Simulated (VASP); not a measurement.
The system is Ba4Sb2N.

```xyz
7
Lattice="0.0000 5.1531 0.0000 5.1531 0.0000 0.0000 2.5766 2.5766 -9.0381" Properties=species:S:1:pos:R:3 pbc="T T T"
Ba    2.5766    2.5766   -3.1180
Ba    5.1531    5.1531   -5.9201
Ba    0.0000    2.5766    0.0000
Ba    2.5766    0.0000    0.0000
N     2.5766    2.5766    0.0000
Sb    2.5766    2.5766   -6.5653
Sb    5.1531    5.1531   -2.4728
```

| Quantity | Value |
| --- | --- |
| Program | VASP 6.6.1 |
| Task | relaxation of cell and atoms |
| Functional | PBE |
| Dispersion | D4 |
| Potentials or basis | VASP PAW PBE potentials, release 64 (Ba_sv, N, Sb) |
| Cutoff | 600 eV |
| k mesh | 4 × 4 × 4 |
| Occupations | gaussian, width 0.1184 eV |
| Spin | no spin polarisation |

At the start: pressure 2.5 GPa; volume 34.29 Å³/atom.

Task: How do energy, volume and symmetry change on relaxing?

Result: Over 10 steps the energy falls by 18.5 meV/atom and the volume is 36.45 Å³/atom (+6.3 %); space group I4/mmm (No. 139, to 0.1 Å) before and after.

The path:
| step | energy change (eV) | largest force (eV/Å) | pressure (GPa) | volume (Å³) |
| --- | --- | --- | --- | --- |
| 1 | 0.0000 | 0.1805 | 2.53 | 240.00 |
| 2 | -0.1127 | 0.1659 | -0.53 | 259.29 |
| 3 | -0.1186 | 0.1607 | -0.03 | 255.50 |
| 4 | -0.1186 | 0.1612 | -0.07 | 255.81 |
| 5 | -0.1217 | 0.1408 | -0.06 | 255.75 |
| 6 | -0.1274 | 0.0785 | -0.04 | 255.58 |
| 7 | -0.1231 | 0.0885 | 0.04 | 255.20 |
| 8 | -0.1284 | 0.0412 | -0.02 | 255.47 |
| 9 | -0.1292 | 0.0083 | 0.03 | 255.20 |
| 10 | -0.1292 | 0.0062 | 0.04 | 255.16 |

Final structure:
```yaml
crystal:
  lattice:
    - [0.00000, 5.27916, 0.00000]
    - [5.27916, 0.00000, 0.00000]
    - [2.63959, 2.63959, -9.15567]
  atoms:
    - { symbol: Ba, position: [0.33060, 0.33060, 0.33880] }
    - { symbol: Ba, position: [0.66940, 0.66940, 0.66120] }
    - { symbol: Ba, position: [0.50000, 0.00000, 0.00000] }
    - { symbol: Ba, position: [0.00000, 0.50000, 0.00000] }
    - { symbol: N, position: [0.50000, 0.50000, 0.00000] }
    - { symbol: Sb, position: [0.13826, 0.13826, 0.72348] }
    - { symbol: Sb, position: [0.86174, 0.86174, 0.27652] }
```

Caveat: an odd number of electrons without spin polarisation forces a metal; a magnetic or distorted state may lie lower.

The PBE+D4 cell relaxation behind this (7 atoms in its input) took 33 min on one MPI rank of virtual AMD Turin. The command was `mpirun -np 1 vasp_std > vasp.out`. The host was shared with other jobs.
